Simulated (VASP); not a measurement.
# InSb (I-4m2) in VASP: notebook

InSb is run at these levels: PBEsol; tasks: single point.

All numbers are computed with VASP 6.6.1; they aren't measurements. Logs are shortened: lines on timing, memory, paths and dates and some standing lists are left out, and cuts for length are marked.

### Step 1. The cell of the first run

The structure is tetragonal, space group I-4m2 (No. 119). The conventional cell has a = 4.443 Å, b = 4.443 Å, c = 6.575 Å, α = 90.00°, β = 90.00°, γ = 90.00°. In (site symmetry -4m2) has 4 Sb at 2.76 Å within 3.6 Å. Sb (site symmetry -4m2) has 4 In at 2.76 Å within 3.6 Å.

### Step 2. Single point, PBEsol (strain -0.030 along x and y, +0.015 along z)

INCAR

```
SYSTEM = InSb
ALGO = Normal
EDIFF = 1E-6
ENCUT = 520
GGA = PS
ISIF = 2
ISMEAR = 0
LASPH = .TRUE.
LCHARG = .FALSE.
LREAL = .FALSE.
LWAVE = .FALSE.
NBANDS = 16
NELM = 60
PREC = Accurate
SIGMA = 0.15
```

KPOINTS

```
k-points
0
G
  12 12 12
  0 0 0
```

POSCAR

```
InSb
1.0
    0.0000000000      3.1419270000      3.2876865000
    3.1419270000      0.0000000000      3.2876865000
    3.1419270000      3.1419270000      0.0000000000
In Sb
1 1
Direct
    0.0000000000      0.0000000000      0.0000000000
    0.7500000000      0.7500000000      0.7500000000
```

Potentials or basis: VASP PAW PBE potentials, release 64 (In_d, Sb).

Started as:

```console
$ cat potpaw_PBE.64/In_d/POTCAR potpaw_PBE.64/Sb/POTCAR > POTCAR
$ mpirun -np 1 vasp_std > vasp.out
```

OUTCAR:

```text
SYSTEM = InSb
   EDIFF = 1E-6
   ENCUT = 520
   GGA = PS
   ISIF = 2
   ISMEAR = 0
   LASPH = .TRUE.
   LREAL = .FALSE.
   NELM = 60
   PREC = Accurate

 ion  position               nearest neighbor table
   1  0.000  0.000  0.000-   2 2.76   2 2.76   2 2.76   2 2.76
   2  0.750  0.750  0.750-   1 2.76   1 2.76   1 2.76   1 2.76

  LATTYP: Found a body centered tetragonal cell.
 ALAT       =     4.4433557754
 C/A-ratio  =     1.4798214081

  Lattice vectors:

 A1 = (  -3.1419270000,   0.0000000000,   3.2876865000)
 A2 = (   3.1419270000,   0.0000000000,   3.2876865000)
 A3 = (   0.0000000000,   3.1419270000,  -3.2876865000)

Analysis of symmetry for initial positions (statically):
=====================================================================
 Subroutine PRICEL returns:
 Original cell was already a primitive cell.

 Routine SETGRP: Setting up the symmetry group for a
 body centered tetragonal supercell.

 Subroutine GETGRP returns: Found  8 space group operations
 (whereof  8 operations were pure point group operations)
 out of a pool of 16 trial point group operations.

The static configuration has the point symmetry D_2d.

Analysis of symmetry for dynamics (positions and initial velocities):
=====================================================================
 Subroutine PRICEL returns:
 Original cell was already a primitive cell.

 Routine SETGRP: Setting up the symmetry group for a
 body centered tetragonal supercell.

 Subroutine GETGRP returns: Found  8 space group operations
 (whereof  8 operations were pure point group operations)
 out of a pool of 16 trial point group operations.

The dynamic configuration has the point symmetry D_2d.

 Subroutine INISYM returns: Found  8 space group operations
 (whereof  8 operations are pure point group operations),
 and found     1 'primitive' translations

----------------------------------------------------------------------------------------

                                     Primitive cell

  volume of cell :      64.9101

  direct lattice vectors                    reciprocal lattice vectors
     0.000000000  3.141927000  3.287686500    -0.159138007  0.159138007  0.152082627
     3.141927000  0.000000000  3.287686500     0.159138007 -0.159138007  0.152082627
     3.141927000  3.141927000  0.000000000     0.159138007  0.159138007 -0.152082627

  length of vectors
     4.547591428  4.547591428  4.443355775     0.271622782  0.271622782  0.271622782

  position of ions in fractional coordinates (direct lattice)
     0.000000000  0.000000000  0.000000000
     0.750000000  0.750000000  0.750000000

  ion indices of the primitive-cell ions
   primitive index   ion index
                 1           1
                 2           2

----------------------------------------------------------------------------------------

 KPOINTS: k-points

Automatic generation of k-mesh.
 Grid dimensions read from file:
 generate k-points for:   12   12   12

 Generating k-lattice:

  Cartesian coordinates                     Fractional coordinates (reciprocal lattice)
    -0.013261501  0.013261501  0.012673552     0.083333333 -0.000000000  0.000000000
     0.013261501 -0.013261501  0.012673552    -0.000000000  0.083333333  0.000000000
     0.013261501  0.013261501 -0.012673552     0.000000000  0.000000000  0.083333333

  Length of vectors
     0.022635232  0.022635232  0.022635232

  Shift w.r.t. Gamma in fractional coordinates (k-lattice)
     0.000000000  0.000000000  0.000000000

 Subroutine IBZKPT returns following result:
 ===========================================

 Found    163 irreducible k-points:

 Following reciprocal coordinates:
            Coordinates               Weight
  0.000000  0.000000  0.000000      1.000000
  0.083333 -0.000000  0.000000      8.000000
  0.166667 -0.000000  0.000000      8.000000
  0.250000 -0.000000  0.000000      8.000000
  0.333333  0.000000  0.000000      8.000000
  0.416667 -0.000000  0.000000      8.000000
[... 16 lines left out ...]
  0.500000  0.166667  0.000000      8.000000
 -0.416667  0.166667  0.000000      8.000000
 [... further k-points ...]
   k-points           NKPTS =    163   k-points in BZ     NKDIM =    163   number of bands    NBANDS=     16
   number of dos      NEDOS =    301   number of ions     NIONS =      2
   total plane-waves  NPLWV =  46656
   dimension x,y,z NGX =    36 NGY =   36 NGZ =   36
   dimension x,y,z NGXF=    72 NGYF=   72 NGZF=   72
   ions per type =               1   1
   NGX,Y,Z   is equivalent  to a cutoff of  13.16, 13.16, 13.47 a.u.
   NGXF,Y,Z  is equivalent  to a cutoff of  26.32, 26.32, 26.94 a.u.
 SYSTEM =  InSb
   PREC   = accura    normal or accurate (medium, high low for compatibility)
   ISTART =      0    job   : 0-new  1-cont  2-samecut
   ICHARG =      2    charge: 1-file 2-atom 10-const
   ISPIN  =      1    spin polarized calculation?
   LNONCOLLINEAR =      F non collinear calculations
   LSORBIT =      F    spin-orbit coupling
   LASPH  =      T    aspherical Exc in radial PAW
   ENCUT  =  520.0 eV  38.22 Ry    6.18 a.u.   8.46  8.46  8.26*2*pi/ulx,y,z
   NELM   =     60;   NELMIN=  2; NELMDL= -5     # of ELM steps
   EDIFF  = 0.1E-05   stopping-criterion for ELM
   LREAL  =      F    real-space projection
   EDIFFG = 0.1E-04   stopping-criterion for IOM
   NSW    =      0    number of steps for IOM
   IBRION =     -1    ionic relax: 0-MD 1-quasi-New 2-CG
   NFREE  =      0    steps in history (QN), initial steepest desc. (CG)
   ISIF   =      2    stress and relaxation
   ISYM   =      2    0-nonsym 1-usesym 2-fastsym
   POTIM  = 0.5000    time-step for ionic-motion
   TEBEG  =    0.0;   TEEND  =   0.0 temperature during run
   PSTRESS=    0.0 pullay stress
   NELECT =      18.0000    total number of electrons
   NUPDOWN=      -1.0000    fix difference up-down
   EMIN   =  10.00;   EMAX   =-10.00  energy-range for DOS
   EFERMI =   0.00;   METHOD = LEGACY
   ISMEAR =     0;   SIGMA  =   0.15  broadening in eV -4-tet -1-fermi 0-gaus
   EFERMI_NEDOS =   21; number of points for ismear=-14 and -15
   IALGO  =     38    algorithm
   IMIX   =      4    mixing-type and parameters
     AMIX     =   0.40;   BMIX     =  1.00
     AMIX_MAG =   1.60;   BMIX_MAG =  1.00
  volume/ion in A,a.u.               =      32.46       219.02
  Fermi-wavevector in a.u.,A,eV,Ry     =   1.067566  2.017408 15.506527  1.139698
  Thomas-Fermi vector in A             =   2.203187
   LORBIT       =      0    0 simple, 1 ext, 2 COOP (PROOUT), +10 PAW based schemes
   GGA     = PS    functional components
   LHFCALC =     F    Hartree Fock is set to
   AEXX    =    0.0000 exact exchange contribution
   IVDW    =     0    specifies the selected vdW correction
   LEPSILON=     F    determine dielectric tensor
   LRPA    =     F    only Hartree local field effects (RPA)
 non-spin polarized calculation
 Gauss-broadening in eV      SIGMA  =   0.15
  energy-cutoff  :      520.00
  volume of cell :       64.91
 maximum number of plane-waves:      1781
 NGX is ok and might be reduce to    36

 number of electron      18.0000001 magnetization

 Free energy of the ion-electron system (eV)
  ---------------------------------------------------
  ext. energy  EPLUGINS =         0.00000000
  ---------------------------------------------------
  free energy    TOTEN  =        -7.65022444 eV

  energy without entropy =       -7.65000138  energy(sigma->0) =       -7.65011291

 E-fermi :   5.6319     XC(G=0):  -9.0707

 val. band max:        5.5494549368   @ k =   0.0000   0.0000   0.0000
 cond. band min:       5.9921604141   @ k =   0.5000  -0.0000   0.0000
 fundamental gap:      0.4427054772
 Fermi energy:         5.6318838995

 k-point     1 :       0.0000    0.0000    0.0000
  band No.  band energies     occupation
      1      -9.1908      2.00000
      2      -9.1819      2.00000
      3      -9.1819      2.00000
      4      -9.0865      2.00000
      5      -9.0836      2.00000
      6      -5.5863      2.00000
[... 8 lines left out ...]
     15      13.4360      0.00000
     16      13.7037      0.00000

 k-point     2 :       0.0833   -0.0000    0.0000
  band No.  band energies     occupation
      1      -9.1917      2.00000
      2      -9.1833      2.00000
      3      -9.1801      2.00000
      4      -9.0868      2.00000
      5      -9.0836      2.00000
      6      -5.5180      2.00000
[... 8 lines left out ...]
     15      12.8867      0.00000
     16      13.5051      0.00000

 k-point     3 :       0.1667   -0.0000    0.0000
  band No.  band energies     occupation
      1      -9.2007      2.00000
      2      -9.1808      2.00000
      3      -9.1755      2.00000
      4      -9.0875      2.00000
      5      -9.0833      2.00000
      6      -5.3181      2.00000
[... 8 lines left out ...]
     15      12.6269      0.00000
     16      12.9698      0.00000

 k-point     4 :       0.2500   -0.0000    0.0000
  band No.  band energies     occupation
      1      -9.2153      2.00000
      2      -9.1751      2.00000
      3      -9.1696      2.00000
      4      -9.0880      2.00000
      5      -9.0824      2.00000
      6      -5.0040      2.00000
[... 8 lines left out ...]
     15      12.7615      0.00000
     16      12.8453      0.00000
[... 324 lines left out ...]
 k-point    22 :       0.4167    0.1667    0.0000
  band No.  band energies     occupation
      1      -9.2456      2.00000
      2      -9.1599      2.00000
      3      -9.1532      2.00000
      4      -9.0874      2.00000
      5      -9.0842      2.00000
      6      -4.3077      2.00000
[... 8 lines left out ...]
     15      14.0358      0.00000
     16      14.7194      0.00000

 k-point    23 :       0.5000    0.1667    0.0000
  band No.  band energies     occupation
      1      -9.2505      2.00000
      2      -9.1594      2.00000
      3      -9.1517      2.00000
      4      -9.0857      2.00000
      5      -9.0848      2.00000
      6      -3.9930      2.00000
[... 8 lines left out ...]
     15      14.4462      0.00000
     16      14.7735      0.00000

 k-point    24 :      -0.4167    0.1667    0.0000
  band No.  band energies     occupation
      1      -9.2504      2.00000
      2      -9.1599      2.00000
      3      -9.1528      2.00000
      4      -9.0880      2.00000
      5      -9.0823      2.00000
      6      -3.9250      2.00000
[... 8 lines left out ...]
     15      13.7594      0.00000
     16      13.9880      0.00000

 [... further k-points ...]

------------------------ aborting loop because EDIFF is reached ----------------------------------------

  FORCE on cell =-STRESS in cart. coord.  units (eV):
  Direction    XX          YY          ZZ          XY          YZ          ZX
  --------------------------------------------------------------------------------------
  -------------------------------------------------------------------------------------
  Total        1.4897219      1.4897219      0.9484197      0.0000000      0.0000000     -0.0000000
  in kB       36.7708112     36.7708112     23.4098480      0.0000000      0.0000000     -0.0000000
  external PRESSURE =      32.3171568 kB  Pullay stress =       0.0000000 kB

 VOLUME and BASIS-vectors are now :
 -----------------------------------------------------------------------------
  energy-cutoff  :      520.00
  volume of cell :       64.91
      direct lattice vectors                 reciprocal lattice vectors
     0.000000000  3.141927000  3.287686500    -0.159138007  0.159138007  0.152082627
     3.141927000  0.000000000  3.287686500     0.159138007 -0.159138007  0.152082627
     3.141927000  3.141927000  0.000000000     0.159138007  0.159138007 -0.152082627

 POSITION                                       TOTAL-FORCE (eV/Angst)
 -----------------------------------------------------------------------------------
      0.00000      0.00000      0.00000        -0.000000     -0.000000      0.000000
      4.71289      4.71289      4.93153         0.000000      0.000000      0.000000
 -----------------------------------------------------------------------------------
    total drift:                                0.000000      0.000000      0.000000

  FREE ENERGIE OF THE ION-ELECTRON SYSTEM (eV)
  ---------------------------------------------------
  free  energy   TOTEN  =        -7.6502244428 eV

  energy  without entropy=       -7.6500013761  energy(sigma->0) =       -7.65011291
```

Run time: 3 min. Hardware: 1 thread of Intel Xeon Platinum 8375C at 2.90GHz (Ice Lake), shared host; peak memory 0.33 GiB.

What came out:

| Quantity | Value |
| --- | --- |
| Free energy | -7.6502 eV |
| Pressure | 3.2 GPa |
| Band gap on the k mesh | zero (filled and empty bands touch) |

Caveat: the cell differs from its parent crystal (strain -0.030 along x and y, +0.015 along z); the cell stands under pressure; semilocal functionals underestimate gaps, and a narrow one can read as zero; the PAW data sets were made with another functional, which shifts forces and pressure a little; spin-orbit coupling is left out, which moves the levels of the heavy elements.

### Step 3. Single point, PBEsol (strain -0.015 along x and y, +0.000 along z)

INCAR

```
SYSTEM = InSb
ALGO = Normal
EDIFF = 1E-6
ENCUT = 520
GGA = PS
ISIF = 2
ISMEAR = 0
LASPH = .True.
LCHARG = .True.
LELF = .True.
LREAL = .False.
LVHAR = .True.
LWAVE = .False.
NBANDS = 16
NELM = 60
PREC = Accurate
SIGMA = 0.15
```

KPOINTS

```
k-points
0
Gamma
  12 12 12
  0 0 0
```

POSCAR

```
InSb
1.0
    0.0000000000      3.1905135000      3.2391000000
    3.1905135000      0.0000000000      3.2391000000
    3.1905135000      3.1905135000      0.0000000000
In Sb
1 1
Direct
    0.0000000000      0.0000000000      0.0000000000
    0.7500000000      0.7500000000      0.7500000000
```

Potentials or basis: VASP PAW PBE potentials, release 64 (In_d, Sb).

Started as:

```console
$ cat potpaw_PBE.64/In_d/POTCAR potpaw_PBE.64/Sb/POTCAR > POTCAR
$ mpirun -np 1 vasp_std > vasp.out
```

Run time: 3.1 min. Hardware: 1 thread of Intel Xeon Platinum 8375C at 2.90GHz (Ice Lake), shared host; peak memory 0.33 GiB.

The run converged. Its results:

| Property | Result |
| --- | --- |
| Free energy | -7.6757 eV |
| Pressure | 2.4 GPa |
| Band gap on the k mesh | zero (filled and empty bands touch) |

Stress tensor (GPa, compression positive):
```
2.52 0.00 0.00
0.00 2.52 0.00
0.00 0.00 2.10
```

Levels at points of the mesh, in eV from the Fermi level:
| k point | band 6 | band 7 | band 8 | band 9 | band 10 | band 11 | band 12 | band 13 |
| --- | --- | --- | --- | --- | --- | --- | --- | --- |
| (0.00, 0.00, 0.00) | -11.07 | -0.20 | -0.17 | -0.09 | -0.09 | 2.80 | 2.80 | 2.83 |
| (0.50, 0.00, 0.00) | -9.61 | -5.92 | -1.23 | -1.13 | 0.40 | 3.63 | 3.70 | 5.82 |
| (0.50, 0.50, 0.00) | -8.99 | -6.25 | -2.45 | -2.45 | 1.14 | 1.20 | 8.18 | 8.18 |
| (0.50, 0.00, 0.50) | -8.94 | -6.18 | -2.53 | -2.52 | 1.06 | 1.09 | 8.15 | 8.21 |

Caveat: the cell differs from its parent crystal (strain -0.015 along x and y, +0.000 along z); semilocal functionals underestimate gaps, and a narrow one can read as zero; the PAW data sets were made with another functional, which shifts forces and pressure a little; spin-orbit coupling is left out, which moves the levels of the heavy elements.

The gap in the log of VASP goes by the Fermi energy; the results here count the filled bands.